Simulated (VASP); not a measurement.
# Cs8Sn7GeI23 (a cell with a defect): single point with PBEsol

The system is Cs8Sn7GeI23 (a cell with a defect).

```
CELL_PARAMETERS angstrom
12.31446 0.00000 0.00000
0.00000 12.31446 0.00000
0.00000 0.00000 12.31446
ATOMIC_POSITIONS crystal
Cs 0.98185 0.01605 0.00247
Cs 0.99978 0.01745 0.49933
Cs 0.99737 0.48321 0.99818
Cs 0.97827 0.47323 0.49150
Cs 0.52645 0.03119 0.00098
Cs 0.50531 0.01379 0.49854
Cs 0.51337 0.47163 0.00178
Cs 0.51540 0.48597 0.49809
Ge 0.25685 0.26292 0.24363
Sn 0.25280 0.25390 0.74504
Sn 0.25103 0.75635 0.27137
Sn 0.25253 0.75065 0.73181
Sn 0.75615 0.25124 0.25018
Sn 0.75297 0.25121 0.74893
Sn 0.75547 0.75131 0.24902
Sn 0.75512 0.75094 0.75106
I 0.25416 0.23469 0.01179
I 0.25245 0.27072 0.49878
I 0.18004 0.72664 0.50150
I 0.75506 0.25439 0.99990
I 0.74909 0.24613 0.49961
I 0.70281 0.74921 0.99995
I 0.79366 0.75292 0.49898
I 0.00520 0.24817 0.25164
I 0.00252 0.25147 0.75024
I 0.00053 0.74914 0.20433
I 0.00006 0.75392 0.79836
I 0.49344 0.24875 0.24975
I 0.50263 0.25137 0.75211
I 0.49557 0.74814 0.29568
I 0.49634 0.74857 0.69831
I 0.24862 0.99576 0.27169
I 0.25116 0.00064 0.73095
I 0.25082 0.49003 0.22723
I 0.25505 0.50412 0.77961
I 0.74889 0.00105 0.24582
I 0.74930 0.00120 0.75329
I 0.74881 0.50014 0.25178
I 0.75221 0.50059 0.74685
```

```json
{
  "Program": "VASP 6.6.1",
  "Task": "single point",
  "Functional": "PBEsol",
  "Potentials or basis": "VASP PAW PBE potentials, release 64 (Cs_sv, Ge_d, Sn_d, I)",
  "Cutoff": "410 eV",
  "k mesh": "1 × 1 × 1, shifted",
  "Occupations": "fermi-dirac, width 0.05 eV",
  "Spin": "no spin polarisation",
  "Dipole correction": "no",
  "Charge": "1",
  "Further INCAR settings": "LREAL = Auto; ALGO = Normal; EDIFF = 1e-06; NBANDS = 198; ISYM = 0; NELECT = 344.0"
}
```

```yaml
Largest_force: 0.039 eV/Å
```

Forces in eV/Å, atoms in the order of the input:
```
Cs   0.002 -0.005 -0.002
Cs  -0.001 -0.001  0.002
Cs   0.001  0.005 -0.001
Cs   0.006  0.007  0.009
Cs  -0.006  0.000  0.001
Cs  -0.001 -0.001  0.001
Cs  -0.002  0.003  0.001
Cs  -0.002  0.005  0.005
Ge   0.000 -0.032 -0.021
Sn   0.005  0.009  0.010
Sn   0.001  0.001 -0.008
Sn  -0.016  0.002  0.000
Sn  -0.009 -0.005 -0.003
Sn   0.005 -0.003 -0.003
Sn  -0.027 -0.002  0.012
Sn   0.000  0.005 -0.010
I   -0.013 -0.023 -0.018
I   -0.004  0.003 -0.002
I    0.006  0.002 -0.002
I    0.004  0.003  0.003
I    0.000 -0.002 -0.003
I   -0.005  0.009 -0.020
I    0.001 -0.001  0.018
I    0.004  0.004 -0.003
I   -0.006 -0.008  0.000
I   -0.013  0.000 -0.010
I    0.013 -0.010 -0.005
I    0.000  0.016  0.011
I   -0.005 -0.003 -0.002
I    0.022 -0.001  0.007
I    0.003  0.002  0.005
I    0.004  0.038  0.004
I    0.006  0.001  0.011
I    0.012 -0.013  0.021
I   -0.001  0.003 -0.011
I    0.007  0.000  0.005
I    0.006 -0.003 -0.004
I    0.009 -0.005 -0.007
I   -0.006 -0.001  0.007
```

Levels at points of the mesh, in eV from the Fermi level:
| k point | band 169 | band 170 | band 171 | band 172 | band 173 | band 174 | band 175 | band 176 |
| --- | --- | --- | --- | --- | --- | --- | --- | --- |
| (0.25, 0.25, 0.25) | -1.29 | -1.24 | -1.16 | -0.93 | 0.92 | 1.27 | 1.33 | 1.45 |

It took 34 min on 1 thread of Oxide Virtual Turin-like Processor, with other jobs on the host, peak memory 1.5 GiB.

Caveat: the cell carries a net charge on a neutralising background, which shifts energy and pressure; the cell is charged against a uniform background, so pressure and absolute levels hang on convention; the PAW data sets were made with another functional, which shifts forces and pressure a little; spin-orbit coupling is left out, which moves the levels of the heavy elements.
